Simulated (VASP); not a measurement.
# Al12O in VASP: a series of runs, part 2 of 2

VASP 6.6.1.

**3. Single point, LDA**

INCAR

```
SYSTEM = Al12O
PREC = Accurate
ENCUT = 520
EDIFF = 1E-7
ISMEAR = 0
SIGMA = 0.1
LREAL = .False.
LASPH = .True.
NELM = 80
ALGO = Normal
ISIF = 2
LWAVE = .False.
LCHARG = .False.
LDIPOL = .True.
IDIPOL = 3
DIPOL = 0.5 0.5 0.323
GGA = CA
NBANDS = 33
```

KPOINTS

```
Automatic mesh
0
Gamma
  5 5 1
  0 0 0
```

POSCAR

```
Al12O
1.0
    5.6336864732      0.0000000000      0.0000000000
    0.0000000000      5.6336864732      0.0000000000
    0.0000000000      0.0000000000     19.6042971194
Al O
12 1
Direct
    0.2500000000      0.2500000000      0.2040368994
    0.2500000000      0.7500000000      0.2040368994
    0.7500000000      0.2500000000      0.2040368994
    0.7500000000      0.7500000000      0.2040368994
    0.0000000000      0.0000000000      0.3086956408
    0.0000000000      0.5000000000      0.3086956408
    0.5000000000      0.0000000000      0.3086956408
    0.5000000000      0.5000000000      0.3086956408
    0.2500000000      0.2500000000      0.4133939141
    0.2500000000      0.7500000000      0.4133939141
    0.7500000000      0.2500000000      0.4133939141
    0.7500000000      0.7500000000      0.4133939141
    0.2500000000      0.3333333333      0.4934037441
```

Potentials or basis: VASP PAW LDA potentials, release 64 (Al, O).

On the command line:

```console
cat potpaw_LDA.64/Al/POTCAR potpaw_LDA.64/O/POTCAR > POTCAR
mpirun -np 1 vasp_std > vasp.out
```

OUTCAR:

```text
SYSTEM = Al12O
   PREC = Accurate
   ENCUT = 520
   EDIFF = 1E-7
   ISMEAR = 0
   LREAL = .False.
   LASPH = .True.
   NELM = 80
   ISIF = 2
   GGA = CA

 ion  position               nearest neighbor table
   1  0.250  0.250  0.204-   2 2.82   3 2.82   2 2.82   3 2.82   7 2.86   8 2.86   5 2.86   6 2.86

   2  0.250  0.750  0.204-   1 2.82   4 2.82   1 2.82   4 2.82   7 2.86   8 2.86   5 2.86   6 2.86

   3  0.750  0.250  0.204-   1 2.82   4 2.82   4 2.82   1 2.82   7 2.86   8 2.86   5 2.86   6 2.86
[... 15 lines left out ...]
  11  0.750  0.250  0.413-   9 2.82  12 2.82  12 2.82   9 2.82   5 2.86   6 2.86   7 2.86   8 2.86

  12  0.750  0.750  0.413-  10 2.82  11 2.82  11 2.82  10 2.82   5 2.86   6 2.86   7 2.86   8 2.86

  13  0.250  0.333  0.493-   9 1.64

  LATTYP: Found a simple tetragonal cell.
 ALAT       =     5.6336864732
 C/A-ratio  =     3.4798346008

  Lattice vectors:

 A1 = (   5.6336864732,   0.0000000000,   0.0000000000)
 A2 = (   0.0000000000,   5.6336864732,   0.0000000000)
 A3 = (   0.0000000000,   0.0000000000,  19.6042971194)

Analysis of symmetry for initial positions (statically):
=====================================================================
 Subroutine PRICEL returns:
 Original cell was already a primitive cell.

 Routine SETGRP: Setting up the symmetry group for a
 simple tetragonal supercell.

 Subroutine GETGRP returns: Found  2 space group operations
 (whereof  1 operations were pure point group operations)
 out of a pool of 16 trial point group operations.

The static configuration has the point symmetry C_1 .
 The point group associated with its full space group is C_1h.

Analysis of symmetry for dynamics (positions and initial velocities):
=====================================================================
 Subroutine PRICEL returns:
 Original cell was already a primitive cell.

 Routine SETGRP: Setting up the symmetry group for a
[... 154 lines left out ...]
 number of electron      41.9999996 magnetization

 dipolmoment           0.000000      0.000000      0.334391 electrons x Angstroem

 Free energy of the ion-electron system (eV)
  ---------------------------------------------------
  ext. energy  EPLUGINS =         0.00000000
  ---------------------------------------------------
  free energy    TOTEN  =       -53.20767680 eV

  energy without entropy =      -53.15530353  energy(sigma->0) =      -53.18149017

 E-fermi :  -1.1318     XC(G=0):  -4.3967

 val. band max:       -1.1323087772   @ k =   0.4000   0.4000   0.0000
 cond. band min:      -1.1176656403   @ k =  -0.2000   0.4000   0.0000
 fundamental gap:      0.0146431369
 Fermi energy:        -1.1318263549

 k-point     1 :       0.0000    0.0000    0.0000
  band No.  band energies     occupation
      1     -17.5842      2.00000
      2     -11.4435      2.00000
      3      -9.1905      2.00000
      4      -6.9885      2.00000
      5      -6.9515      2.00000
      6      -6.8659      2.00000
[... 313 lines left out ...]
     32       2.0734      0.00000
     33       2.1155      0.00000

------------------------ aborting loop because EDIFF is reached ----------------------------------------

 vacuum level on the upper side and lower side of the slab       (xc-potential included)         0.915        -0.942

  FORCE on cell =-STRESS in cart. coord.  units (eV):
  Direction    XX          YY          ZZ          XY          YZ          ZX
  --------------------------------------------------------------------------------------
  -------------------------------------------------------------------------------------
  Total       -6.8379871     -7.8083422     -0.8926515      0.0000000      1.2467696      0.0000000
  in kB      -17.6076841    -20.1063294     -2.2985604      0.0000000      3.2104075      0.0000000
  external PRESSURE =     -13.3375246 kB  Pullay stress =       0.0000000 kB

 VOLUME and BASIS-vectors are now :
 -----------------------------------------------------------------------------
  energy-cutoff  :      520.00
  volume of cell :      622.21
      direct lattice vectors                 reciprocal lattice vectors
     5.633686473  0.000000000  0.000000000     0.177503666  0.000000000  0.000000000
     0.000000000  5.633686473  0.000000000     0.000000000  0.177503666  0.000000000
     0.000000000  0.000000000 19.604297119     0.000000000  0.000000000  0.051009225

 POSITION                                       TOTAL-FORCE (eV/Angst)
 -----------------------------------------------------------------------------------
      1.40842      1.40842      4.00000         0.000000      0.035923      0.123088
      1.40842      4.22526      4.00000         0.000000     -0.004587      0.093715
      4.22526      1.40842      4.00000         0.000000      0.013833      0.098971
      4.22526      4.22526      4.00000         0.000000     -0.023422     -0.013273
      0.00000      0.00000      6.05176        -0.021217      0.064763     -0.003397
      0.00000      2.81684      6.05176         0.076011     -0.012856      0.012759
      2.81684      0.00000      6.05176         0.021217      0.064763     -0.003397
      2.81684      2.81684      6.05176        -0.076011     -0.012856      0.012759
      1.40842      1.40842      8.10430         0.000000     -0.632912     -1.247432
      1.40842      4.22526      8.10430         0.000000     -0.582212      0.470067
      4.22526      1.40842      8.10430         0.000000      0.022834      0.148624
      4.22526      4.22526      8.10430         0.000000      0.078652      0.054121
      1.40842      1.87790      9.67283         0.000000      0.988078      0.253394
 -----------------------------------------------------------------------------------
    total drift:                                0.000000     -0.000227     -0.000144

  FREE ENERGIE OF THE ION-ELECTRON SYSTEM (eV)
  ---------------------------------------------------
  free  energy   TOTEN  =       -53.2076768014 eV

  energy  without entropy=      -53.1553035304  energy(sigma->0) =      -53.18149017

 vacuum level on the upper side and lower side of the slab         5.293         3.369
```

It took 5.7 min on 1 thread of Intel Xeon Platinum 8259CL at 2.50GHz (Skylake/Cascade Lake), shared host; peak memory 0.5 GiB.

What came out:

```yaml
Free_energy: -53.2077 eV
Largest_force: 1.399 eV/Å
Band_gap_on_the_k_mesh: zero (bands 21 and 22 overlap by 0.82 eV)
```

Forces in eV/Å, atoms in the order of the input:
```
Al   0.000  0.036  0.123
Al   0.000 -0.005  0.094
Al   0.000  0.014  0.099
Al   0.000 -0.023 -0.013
Al  -0.021  0.065 -0.003
Al   0.076 -0.013  0.013
Al   0.021  0.065 -0.003
Al  -0.076 -0.013  0.013
Al   0.000 -0.633 -1.247
Al   0.000 -0.582  0.470
Al   0.000  0.023  0.149
Al   0.000  0.079  0.054
O    0.000  0.988  0.253
```

Levels at points of the mesh, in eV from the Fermi level:
```tsv
k point	band 18	band 19	band 20	band 21	band 22	band 23	band 24	band 25
(0.00, 0.00, 0.00)	-1.50	-0.73	-0.66	-0.34	0.02	0.02	0.09	0.64
```
